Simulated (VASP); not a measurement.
# Ni (P6_3/mmc) in VASP: further runs

The runs below take Ni through single point, with PBE.

Program: VASP 6.6.1. These are calculated values, not measurements. Logs are shortened: lines on timing, memory, paths and dates and some standing lists are left out, and cuts for length are marked.

## (1) The cell of the first run

Symmetry: P6_3/mmc, No. 194, hexagonal system. Conventional cell: a = 2.482 Å, b = 2.482 Å, c = 4.083 Å, α = 90.00°, β = 90.00°, γ = 120.00°. Within 3.3 Å of Ni (site symmetry -6m2) lie 12 Ni at 2.48 to 2.49 Å.

## (2) Single point, PBE

INCAR reads:

```
PREC = Accurate ; ENCUT = 520
EDIFF = 1E-7 ; ISMEAR = -1
SIGMA = 0.1 ; LREAL = False
LASPH = True ; NELM = 60
ALGO = Normal ; ISIF = 2
LWAVE = False ; LCHARG = True
GGA = PE ; LELF = True
LVHAR = True ; NBANDS = 17
```

KPOINTS reads:

```
Automatic mesh
0
Gamma
  24 24 13
```

POSCAR reads:

```
Ni
1.0
    2.4824367571      0.0000000000      0.0000000000
   -1.2412183786      2.1498532949      0.0000000000
    0.0000000000      0.0000000000      4.0826416205
Ni
2
Direct
    0.3333333333      0.6666666667      0.2500000000
    0.6666666667      0.3333333333      0.7500000000
```

Potentials or basis: VASP PAW PBE potentials, release 64 (Ni).

The run is started by

```sh
> cat potpaw_PBE.64/Ni/POTCAR > POTCAR
> mpirun -np 1 vasp_std > vasp.out
```

OUTCAR:

```text
PREC = Accurate
   ENCUT = 520
   EDIFF = 1E-7
   ISMEAR = -1
   LREAL = False
   LASPH = True
   NELM = 60
   ISIF = 2
   GGA = PE

 ion  position               nearest neighbor table
   1  0.333  0.667  0.250-   2 2.49   2 2.49   2 2.49   2 2.49   2 2.49   2 2.49
   2  0.667  0.333  0.750-   1 2.49   1 2.49   1 2.49   1 2.49   1 2.49   1 2.49

  LATTYP: Found a hexagonal cell.
 ALAT       =     2.4824367571
 C/A-ratio  =     1.6446105259

  Lattice vectors:

 A1 = (   2.4824367571,   0.0000000000,   0.0000000000)
 A2 = (  -1.2412183786,   2.1498532949,   0.0000000000)
 A3 = (   0.0000000000,   0.0000000000,   4.0826416205)

Analysis of symmetry for initial positions (statically):
=====================================================================
 Subroutine PRICEL returns:
 Original cell was already a primitive cell.

 Routine SETGRP: Setting up the symmetry group for a
 hexagonal supercell.

 Subroutine GETGRP returns: Found 24 space group operations
 (whereof 12 operations were pure point group operations)
 out of a pool of 24 trial point group operations.

The static configuration has the point symmetry D_3d.
 The point group associated with its full space group is D_6h.

Analysis of symmetry for dynamics (positions and initial velocities):
=====================================================================
 Subroutine PRICEL returns:
 Original cell was already a primitive cell.

 Routine SETGRP: Setting up the symmetry group for a
 hexagonal supercell.

 Subroutine GETGRP returns: Found 24 space group operations
 (whereof 12 operations were pure point group operations)
 out of a pool of 24 trial point group operations.

The dynamic configuration has the point symmetry D_3d.
 The point group associated with its full space group is D_6h.

 Subroutine INISYM returns: Found 24 space group operations
 (whereof 12 operations are pure point group operations),
 and found     1 'primitive' translations

----------------------------------------------------------------------------------------

                                     Primitive cell

  volume of cell :      21.7885

  direct lattice vectors                    reciprocal lattice vectors
     2.482436757  0.000000000  0.000000000     0.402830000  0.232574009  0.000000000
    -1.241218379  2.149853295  0.000000000     0.000000000  0.465148018  0.000000000
[... 76 lines left out ...]
   PREC   = accura    normal or accurate (medium, high low for compatibility)
   ISTART =      0    job   : 0-new  1-cont  2-samecut
   ICHARG =      2    charge: 1-file 2-atom 10-const
   ISPIN  =      1    spin polarized calculation?
   LNONCOLLINEAR =      F non collinear calculations
   LSORBIT =      F    spin-orbit coupling
   LASPH  =      T    aspherical Exc in radial PAW
   ENCUT  =  520.0 eV  38.22 Ry    6.18 a.u.   4.62  4.62  7.59*2*pi/ulx,y,z
   NELM   =     60;   NELMIN=  2; NELMDL= -5     # of ELM steps
   EDIFF  = 0.1E-06   stopping-criterion for ELM
   LREAL  =      F    real-space projection
   EDIFFG = 0.1E-05   stopping-criterion for IOM
   NSW    =      0    number of steps for IOM
   IBRION =     -1    ionic relax: 0-MD 1-quasi-New 2-CG
   NFREE  =      0    steps in history (QN), initial steepest desc. (CG)
   ISIF   =      2    stress and relaxation
   ISYM   =      2    0-nonsym 1-usesym 2-fastsym
   POTIM  = 0.5000    time-step for ionic-motion
   TEBEG  =    0.0;   TEEND  =   0.0 temperature during run
   PSTRESS=    0.0 pullay stress
   NELECT =      20.0000    total number of electrons
   NUPDOWN=      -1.0000    fix difference up-down
   EMIN   =  10.00;   EMAX   =-10.00  energy-range for DOS
   EFERMI =   0.00;   METHOD = LEGACY
   ISMEAR =    -1;   SIGMA  =   0.10  broadening in eV -4-tet -1-fermi 0-gaus
   EFERMI_NEDOS =   21; number of points for ismear=-14 and -15
   IALGO  =     38    algorithm
   IMIX   =      4    mixing-type and parameters
     AMIX     =   0.40;   BMIX     =  1.00
     AMIX_MAG =   1.60;   BMIX_MAG =  1.00
  volume/ion in A,a.u.               =      10.89        73.52
  Fermi-wavevector in a.u.,A,eV,Ry     =   1.591019  3.006590 34.440997  2.531342
  Thomas-Fermi vector in A             =   2.689624
   LORBIT       =      0    0 simple, 1 ext, 2 COOP (PROOUT), +10 PAW based schemes
   GGA     = PE    functional components
[... 5 lines left out ...]
 non-spin polarized calculation
  energy-cutoff  :      520.00
  volume of cell :       21.79
 maximum number of plane-waves:       600
   NGX =  9   NGY =  9   NGZ = 15

 number of electron      20.0000013 magnetization

 Free energy of the ion-electron system (eV)
  ---------------------------------------------------
  ext. energy  EPLUGINS =         0.00000000
  ---------------------------------------------------
  free energy    TOTEN  =       -10.88784285 eV

  energy without entropy =      -10.69792321  energy(sigma->0) =      -10.79288303

 E-fermi :   9.2110     XC(G=0): -13.2447

 val. band max:        9.2105636182   @ k =   0.3333   0.1667   0.1538
 cond. band min:       9.2112163031   @ k =   0.3333   0.0417   0.0769
 fundamental gap:      0.0006526849
 Fermi energy:         9.2109705816

 k-point     1 :       0.0000    0.0000    0.0000
  band No.  band energies     occupation
      1       0.3394      2.00000
      2       4.7589      2.00000
      3       7.3106      2.00000
      4       7.3987      2.00000
      5       7.3987      2.00000
      6       7.6708      2.00000
[... 457 lines left out ...]
      4       7.1024      2.00000
      5       7.3254      2.00000
      6       7.3879      2.00000
[... 9 lines left out ...]
     16      22.7947      0.00000
     17      23.9288      0.00000

 [... further k-points ...]

------------------------ aborting loop because EDIFF is reached ----------------------------------------

  FORCE on cell =-STRESS in cart. coord.  units (eV):
  Direction    XX          YY          ZZ          XY          YZ          ZX
  --------------------------------------------------------------------------------------
  -------------------------------------------------------------------------------------
  Total        0.0115918      0.0115918     -0.0087646     -0.0000000      0.0000000      0.0000000
  in kB        0.8523806      0.8523806     -0.6444871     -0.0000000      0.0000000      0.0000000
  external PRESSURE =       0.3534247 kB  Pullay stress =       0.0000000 kB

 VOLUME and BASIS-vectors are now :
 -----------------------------------------------------------------------------
  energy-cutoff  :      520.00
  volume of cell :       21.79
      direct lattice vectors                 reciprocal lattice vectors
     2.482436757  0.000000000  0.000000000     0.402830000  0.232574009  0.000000000
    -1.241218379  2.149853295  0.000000000     0.000000000  0.465148018  0.000000000
     0.000000000  0.000000000  4.082641620     0.000000000  0.000000000  0.244939452

 POSITION                                       TOTAL-FORCE (eV/Angst)
 -----------------------------------------------------------------------------------
     -0.00000      1.43324      1.02066        -0.000000      0.000000      0.000000
      1.24122      0.71662      3.06198         0.000000      0.000000      0.000000
 -----------------------------------------------------------------------------------
    total drift:                               -0.000000     -0.000000     -0.000000

  FREE ENERGIE OF THE ION-ELECTRON SYSTEM (eV)
  ---------------------------------------------------
  free  energy   TOTEN  =       -10.8878428505 eV

  energy  without entropy=      -10.6979232120  energy(sigma->0) =      -10.79288303
```

OSZICAR:

```text
N       E                     dE             d eps       ncg     rms          rms(c)
DAV:   1     0.857973164643E+02    0.85797E+02   -0.97303E+03 15190   0.172E+03
DAV:   2    -0.100491535449E+02   -0.95846E+02   -0.90221E+02 14558   0.252E+02
DAV:   3    -0.129229181501E+02   -0.28738E+01   -0.28069E+01 16283   0.579E+01
DAV:   4    -0.129564684392E+02   -0.33550E-01   -0.33536E-01 18457   0.533E+00
DAV:   5    -0.129571823318E+02   -0.71389E-03   -0.71386E-03 16957   0.705E-01    0.137E+01
DAV:   6    -0.115983312122E+02    0.13589E+01   -0.10468E+01 15019   0.708E+01    0.842E+00
DAV:   7    -0.109227248294E+02    0.67561E+00   -0.22160E+00 15411   0.295E+01    0.241E+00
DAV:   8    -0.108916391705E+02    0.31086E-01   -0.14394E-02 22365   0.189E+00    0.711E-01
DAV:   9    -0.108878226915E+02    0.38165E-02   -0.98916E-04 22389   0.458E-01    0.645E-02
DAV:  10    -0.108878394451E+02   -0.16754E-04   -0.61552E-05 15345   0.805E-02    0.361E-02
DAV:  11    -0.108878425356E+02   -0.30905E-05   -0.34422E-06 19987   0.185E-02    0.358E-03
DAV:  12    -0.108878427615E+02   -0.22583E-06   -0.44629E-07 15432   0.669E-03    0.224E-03
DAV:  13    -0.108878428505E+02   -0.89033E-07   -0.16571E-08  8149   0.141E-03
   1 F= -.10887843E+02 E0= -.10792883E+02  d E =-.189920E+00
```

stdout:

```text
POSCAR found type information on POSCAR Ni
 POSCAR found :  1 types and       2 ions
 scaLAPACK will be used
 LDA part: xc-table for (Slater+PW92), standard interpolation
 POSCAR, INCAR and KPOINTS ok, starting setup
 FFT: planning ... GRIDC
 FFT: planning ... GRID_SOFT
 FFT: planning ... GRID
 WAVECAR not read
 entering main loop
```

Run time: 53 s. Hardware: 1 thread of Intel Xeon 6975P-C (Granite Rapids), shared host; peak memory 0.23 GiB.

What came out:

```
Free energy            : -10.8878 eV
Pressure               : 0.0 GPa
Band gap on the k mesh : zero (band 10 reaches 9.29 eV, above the bottom of band 11 at 8.80 eV)
```

Levels at points of the mesh, in eV from the Fermi level:
| k point | band 8 | band 9 | band 10 | band 11 | band 12 | band 13 |
| --- | --- | --- | --- | --- | --- | --- |
| (0.00, 0.00, 0.00) | -1.12 | -1.12 | -0.24 | -0.17 | -0.17 | 5.93 |
| (0.50, 0.00, 0.00) | -0.04 | 0.01 | 0.08 | 1.56 | 3.39 | 9.51 |

Caveat: the run has no spin polarisation. Spin polarisation is off, so any magnetic state and its effect on volume and gap are missing.

## (3) Single point, PBE, non-collinear spin, zero start, spin-orbit coupling

INCAR reads:

```
SYSTEM = Ni
  PREC = Accurate
  ENCUT = 520
  EDIFF = 1E-6
  ISMEAR = -1
  SIGMA = 0.1
  LREAL = .FALSE.
  LASPH = .TRUE.
  NELM = 150
  ALGO = Normal
  ISIF = 2
  LWAVE = .FALSE.
  LCHARG = .TRUE.
  LNONCOLLINEAR = .TRUE.
  MAGMOM = 0 0 0 0 0 0
  LORBIT = 11
  LSORBIT = .TRUE.
  GGA_COMPAT = .FALSE.
  LORBMOM = .TRUE.
  LMAXMIX = 4
  GGA = PE
  LVHAR = .TRUE.
  NBANDS = 32
```

KPOINTS reads:

```
Automatic mesh
0
G
  14 14 8
  0 0 0
```

POSCAR is that of step 2.

Potentials or basis: VASP PAW PBE potentials, release 64 (Ni).

The run is started by

```sh
> cat potpaw_PBE.64/Ni/POTCAR > POTCAR
> mpirun -np 1 vasp_ncl > vasp.out
```

OUTCAR:

```text
SYSTEM = Ni
   PREC = Accurate
   ENCUT = 520
   EDIFF = 1E-6
   ISMEAR = -1
   LREAL = .FALSE.
   LASPH = .TRUE.
   NELM = 150
   ISIF = 2
   LNONCOLLINEAR = .TRUE.
   LORBIT = 11
   LSORBIT = .TRUE.
   GGA = PE

 ion  position               nearest neighbor table
   1  0.333  0.667  0.250-   2 2.49   2 2.49   2 2.49   2 2.49   2 2.49   2 2.49
   2  0.667  0.333  0.750-   1 2.49   1 2.49   1 2.49   1 2.49   1 2.49   1 2.49

  LATTYP: Found a hexagonal cell.
 ALAT       =     2.4824367571
 C/A-ratio  =     1.6446105259

  Lattice vectors:

 A1 = (   2.4824367571,   0.0000000000,   0.0000000000)
 A2 = (  -1.2412183786,   2.1498532949,   0.0000000000)
 A3 = (   0.0000000000,   0.0000000000,   4.0826416205)

Analysis of symmetry for initial positions (statically):
=====================================================================
 Subroutine PRICEL returns:
 Original cell was already a primitive cell.

 Routine SETGRP: Setting up the symmetry group for a
 hexagonal supercell.

 Subroutine GETGRP returns: Found 24 space group operations
 (whereof 12 operations were pure point group operations)
 out of a pool of 24 trial point group operations.

[... 1106 lines left out ...]
     0.0000000     0.0000000     0.0000000     0.0000000     0.0000000     0.0000000     0.0000000
     0.0000000     0.0000000     0.0000000     0.0000000     0.0000000     0.0000000     0.0000000
     0.0000000     0.0000000     0.0000000     0.0000000     0.0000000     0.0000000     0.0000000
     0.0000000     0.0000000     0.0000000     0.0000000     0.0000000     0.0000000     0.0000000

 Ion:    2  E_soc:     -0.0212674
 l=   1
     0.0000000    -0.0004097    -0.0004154
    -0.0004097     0.0000000    -0.0004097
    -0.0004154    -0.0004097     0.0000000
 l=   2
     0.0000000    -0.0006682     0.0000000    -0.0006682    -0.0024405
    -0.0006682     0.0000000    -0.0018189    -0.0006477    -0.0006682
     0.0000000    -0.0018189     0.0000000    -0.0018189     0.0000000
    -0.0006682    -0.0006477    -0.0018189     0.0000000    -0.0006682
    -0.0024405    -0.0006682     0.0000000    -0.0006682     0.0000000
 l=   3
     0.0000000     0.0000000     0.0000000     0.0000000     0.0000000     0.0000000     0.0000000
     0.0000000     0.0000000     0.0000000     0.0000000     0.0000000     0.0000000     0.0000000
     0.0000000     0.0000000     0.0000000     0.0000000     0.0000000     0.0000000     0.0000000
     0.0000000     0.0000000     0.0000000     0.0000000     0.0000000     0.0000000     0.0000000
     0.0000000     0.0000000     0.0000000     0.0000000     0.0000000     0.0000000     0.0000000
     0.0000000     0.0000000     0.0000000     0.0000000     0.0000000     0.0000000     0.0000000
     0.0000000     0.0000000     0.0000000     0.0000000     0.0000000     0.0000000     0.0000000

 total charge

# of ion       s       p       d       tot
------------------------------------------
    1        0.493   0.491   8.327   9.311
    2        0.493   0.491   8.327   9.311
--------------------------------------------------
tot          0.986   0.982  16.654  18.621

 magnetization (x)

# of ion       s       p       d       tot
------------------------------------------
    1        0.000  -0.000   0.000  -0.000
    2        0.000  -0.000  -0.000  -0.000
--------------------------------------------------
tot          0.000  -0.000  -0.000  -0.000

 magnetization (y)

# of ion       s       p       d       tot
------------------------------------------
    1        0.000   0.000  -0.000  -0.000
    2        0.000   0.000  -0.000  -0.000
--------------------------------------------------
tot          0.000   0.000  -0.000  -0.000

 magnetization (z)

# of ion       s       p       d       tot
------------------------------------------
    1        0.000   0.000   0.000   0.000
    2        0.000   0.000   0.000   0.000
--------------------------------------------------
tot          0.000   0.000   0.000   0.000
```

OSZICAR:

```text
N       E                     dE             d eps       ncg     rms          rms(c)
DAV:   1     0.126589703813E+03    0.12659E+03   -0.89213E+03  7808   0.183E+03
DAV:   2    -0.434967785130E+01   -0.13094E+03   -0.12344E+03  7712   0.324E+02
DAV:   3    -0.128434497611E+02   -0.84938E+01   -0.81525E+01  8704   0.105E+02
DAV:   4    -0.129758510535E+02   -0.13240E+00   -0.13226E+00  8704   0.138E+01
DAV:   5    -0.129798368227E+02   -0.39858E-02   -0.39856E-02 10368   0.178E+00    0.138E+01
DAV:   6    -0.116013164071E+02    0.13785E+01   -0.11515E+01  8792   0.752E+01    0.849E+00
DAV:   7    -0.109426527068E+02    0.65866E+00   -0.24605E+00  8792   0.323E+01    0.240E+00
DAV:   8    -0.109137569354E+02    0.28896E-01   -0.21564E-02 10848   0.205E+00    0.771E-01
DAV:   9    -0.109108427817E+02    0.29142E-02   -0.94180E-04 10248   0.329E-01    0.344E-01
DAV:  10    -0.109097116803E+02    0.11311E-02   -0.16412E-04 12472   0.213E-01    0.554E-02
DAV:  11    -0.109097264151E+02   -0.14735E-04   -0.68550E-05  8112   0.918E-02    0.215E-02
DAV:  12    -0.109097257396E+02    0.67549E-06   -0.15707E-06  8360   0.108E-02
   1 F= -.10909726E+02 E0= -.10815648E+02  d E =-.188156E+00  mag=     0.0000    -0.0000    -0.0000
```

It took 71 s on 1 thread of Intel Xeon 6975P-C (Granite Rapids), shared host; peak memory 0.24 GiB.

Results:

- Free energy: -10.9097 eV
- Pressure: 0.2 GPa
- Net moment: 0.00 μB per cell
- Valence electrons inside the program's atomic spheres: Ni 9.31

Stress tensor (GPa, compression positive):
```
0.28 0.00 0.00
0.00 0.28 0.00
0.00 0.00 0.15
```

Moments on the atoms (μB; x, y, z):
```
Ni  0.00 0.00 0.00
Ni  0.00 0.00 0.00
```
